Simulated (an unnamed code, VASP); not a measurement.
Two plane-wave programs on ReF3

```
CELL_PARAMETERS angstrom
3.99399 0.00000 0.00000
0.00000 3.99399 0.00000
0.00000 0.00000 3.99399
ATOMIC_POSITIONS crystal
Re 0.00000 0.00000 0.00000
F 0.50000 0.00000 0.00000
F 0.00000 0.00000 0.50000
F 0.00000 0.50000 0.00000
```

Alike in both runs: task single point; functional PBEsol; k mesh 8 × 8 × 8; occupations gaussian, width 0.05 eV; collinear spin.

```csv
,VASP,unnamed code
version,VASP 6.6.1,unnamed code
potentials or method,"VASP PAW PBE potentials, release 64 (Re, F)","scalar-relativistic, plane waves, PAW"
plane-wave cutoff (eV),520,420
valence electrons in the cell,28,36
```

The unnamed code gave:

* gap on the k mesh at the Fermi level (eV): none
* pressure (GPa): 2.5
* net moment per atom (μB): 0.48
* size of the moment on the site where the two differ most (μB): 0.94

Which values does VASP return?

gap on the k mesh at the Fermi level (eV): none; pressure (GPa): 2.3; net moment per atom (μB): 0.29; size of the moment on the site where the two differ most (μB): 0.98.

The net moments are unlike, so the other rows may belong to different states. VASP's potentials were made for PBE, not for PBEsol. Site moments also hang on the region over which each program counts them. A gap of «none» marks a metal or a gap that the smearing closes. VASP's potentials hold 28 valence electrons a cell and the unnamed code's 36, so a difference there can come from the potentials and not from the codes.

Neither program's run includes spin-orbit coupling.

How long it took:

- unnamed code: 18 s of wall time on 4 threads (processor not recorded), started by `dft run input.yaml --threads 4 --pin off --max-ram 4096MiB --backend cpu --events-out ev --progress --plain --runs-dir out`.

Each run was timed once on a host shared with other jobs, which can slow it. A run may also have computed things that aren't shown. The unnamed code was a development build. These times show the scale of the cost.
